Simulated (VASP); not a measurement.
Rh:

```xyz
1
Lattice="0.0000 1.9016 1.9016 1.9016 0.0000 1.9016 1.9016 1.9016 0.0000" Properties=species:S:1:pos:R:3 pbc="T T T"
Rh    0.0000    0.0000    0.0000
```

- Program: VASP 6.6.1
- Task: relaxation of cell and atoms
- Functional: PBEsol
- Potentials or basis: VASP PAW PBE potentials, release 64 (Rh_pv)
- Cutoff: 500 eV
- k mesh: 17 × 17 × 17
- Occupations: fermi-dirac, width 0.05 eV
- Spin: no spin polarisation

At the start: pressure -5.2 GPa; volume 13.75 Å³/atom.

Task: How do energy, volume and symmetry change on relaxing?

Result: Over 3 steps the energy falls by 4.1 meV/atom and the volume is 13.51 Å³/atom (-1.8 %); space group Fm-3m (No. 225, to 0.1 Å) before and after.

Step by step:
| step | energy change (eV) | largest force (eV/Å) | pressure (GPa) | volume (Å³) |
| --- | --- | --- | --- | --- |
| 1 | 0.0000 | 0.0000 | -5.18 | 13.75 |
| 2 | 0.0242 | 0.0000 | 15.47 | 12.89 |
| 3 | -0.0041 | 0.0000 | -0.09 | 13.51 |

Final structure:
```
Rh
1.0
     0.00000    1.89012    1.89012
     1.89012    0.00000    1.89012
     1.89012    1.89012    0.00000
Rh
1
Direct
  0.00000 0.00000 0.00000
```

Caveat: the PAW data sets were made with another functional, which shifts forces and pressure a little.

Time and hardware: the PBEsol cell relaxation behind this took 47 s of wall time on one MPI rank of Intel Xeon 8481C. The command was `mpirun -np 1 vasp_std > vasp.out`. The host was shared, so the time is rough.
